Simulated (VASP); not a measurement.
Input of a VASP 6.6.1 run:

File INCAR:

```
SYSTEM = MoS2
PREC = Accurate
ENCUT = 520
EDIFF = 1E-7
ISMEAR = 0
SIGMA = 0.01
LREAL = .False.
LASPH = .True.
NELM = 100
ALGO = Normal
ISIF = 2
LWAVE = .False.
LCHARG = .False.
NBANDS = 20
```

The input KPOINTS:

```
regular mesh
0
Gamma
  8 8 8
  0 0 0
```

Contents of POSCAR:

```
MoS2
1.0
    1.5631445631      0.9024819343      5.9905924504
   -1.5631445631      0.9024819343      5.9905924504
    0.0000000000     -1.8049638686      5.9905924504
Mo S
1 2
Direct
    0.0000849214      0.0000849214      0.0000849214
    0.2471019553      0.2471019553      0.2471019553
    0.4198131232      0.4198131232      0.4198131232
```

Potentials or basis: VASP PAW LDA potentials, release 64 (Mo_sv, S).

The run is started by

```sh
$ cat potpaw_LDA.64/Mo_sv/POTCAR potpaw_LDA.64/S/POTCAR > POTCAR
$ mpirun -np 1 vasp_std > vasp.out
```

Question: What does it give for the largest force?

Answer: 0.016 eV/Å.

Question: Predict the pressure.

Answer: 0.1 GPa.

Question: Estimate the band gap on the k mesh.

Answer: 0.84 eV (least direct gap 2.13 eV).

Forces on the atoms (eV/Å):
```
Mo   0.000  0.000  0.000
S    0.000  0.000 -0.016
S    0.000  0.000  0.016
```

A k mesh can miss the band edges.

The LDA single point behind this (3 atoms in its input) took 1.7 min on one MPI rank of Intel Xeon 6975P-C (Granite Rapids). The host was shared, so the time is rough.
